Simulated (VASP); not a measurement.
Co:

```
Co
1.0
    -1.40414    1.40414    1.40414
     1.40414   -1.40414    1.40414
     1.40414    1.40414   -1.40414
Co
1
Direct
  0.00000 0.00000 0.00000
```

```yaml
Program: VASP 6.6.1
Task: relaxation of cell and atoms
Functional: PBEsol
Potentials_or_basis: VASP PAW PBE potentials, release 64 (Co)
Cutoff: 600 eV
k_mesh: 16 × 16 × 16
Occupations: fermi-dirac, width 0.1 eV
Spin: no spin polarisation
```

At the start: pressure -19.8 GPa; volume 11.07 Å³/atom.

Task: Where does the relaxation end?

Result: Over 4 steps the energy falls by 66.5 meV/atom and the volume is 10.10 Å³/atom (-8.8 %); space group Im-3m (No. 229, to 0.05 Å).

Step by step:
```csv
step,energy change (eV),largest force (eV/Å),pressure (GPa),volume (Å³)
1,0.0000,0.0000,-19.84,11.07
2,0.0518,0.0000,39.34,9.02
3,-0.0665,0.0000,-0.65,10.12
4,-0.0665,0.0000,-0.08,10.10
```

Final structure:
```yaml
crystal:
  lattice:
    - [-1.36152, 1.36152, 1.36152]
    - [1.36152, -1.36152, 1.36152]
    - [1.36152, 1.36152, -1.36152]
  atoms:
    - { symbol: Co, position: [0.00000, 0.00000, 0.00000] }
```

Caveat: the PAW data sets were made with another functional, which shifts forces and pressure a little; the run has no spin polarisation.

Run time: the PBEsol cell relaxation behind this took 59 s of wall time on one MPI rank of AMD EPYC 7R43 (Zen 3). Command: `mpirun -np 1 vasp_std > vasp.out`. The host was shared, so the time is rough.
